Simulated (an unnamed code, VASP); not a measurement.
## One calculation of Eu, two programs

```xyz
1
Lattice="-2.0544 2.0544 2.0544 2.0544 -2.0544 2.0544 2.0544 2.0544 -2.0544" Properties=species:S:1:pos:R:3 pbc="T T T"
Eu    0.0000    0.0000    0.0000
```

Alike in both runs: task single point; functional LDA; k mesh 11 × 11 × 11; occupations gaussian, width 0.6 eV; collinear spin.

|  | VASP | unnamed code |
| --- | --- | --- |
| version | VASP 6.6.1 | unnamed code |
| potentials or method | VASP PAW PBE potentials, release 64 (Eu) | plane waves (420 eV) with PAW, scalar-relativistic |
| plane-wave cutoff (eV) | 520 | 420 |
| valence electrons in the cell | 17 | 17 |

VASP gave:

```
pressure (GPa)                                                : -0.1
net moment per atom (μB)                                      : 7.17
size of the moment on the site where the two differ most (μB) : 6.62
```

Task: Which values does the unnamed code return?

Result: Pressure (GPa): 0.1; net moment per atom (μB): 7.22; size of the moment on the site where the two differ most (μB): 6.93.

VASP's potentials were made for PBE, not for LDA, and the unnamed code warns of the same on its side. LDA's correlation is that of Perdew and Zunger in VASP and of Perdew and Wang (1992) in the unnamed code. Site moments also hang on the region over which each program counts them.

Neither program's run includes spin-orbit coupling.

How long it took:

|  | VASP | unnamed code |
| --- | --- | --- |
| wall time | not given | 3 s |
| run on | 1 core | 2 threads |
| processor | Intel Xeon 6975P-C (Granite Rapids) | Arm Neoverse V1 |
| launch command | `mpirun -np 1 vasp_std > vasp.out` | `dft run input.yaml --threads 2 --pin off --max-ram 5120MiB --backend cpu --events-out ev --progress --plain --runs-dir out` |

Each run was timed once on a host shared with other jobs, which can slow it. A time includes anything else that the run computed. The unnamed code was a development build.
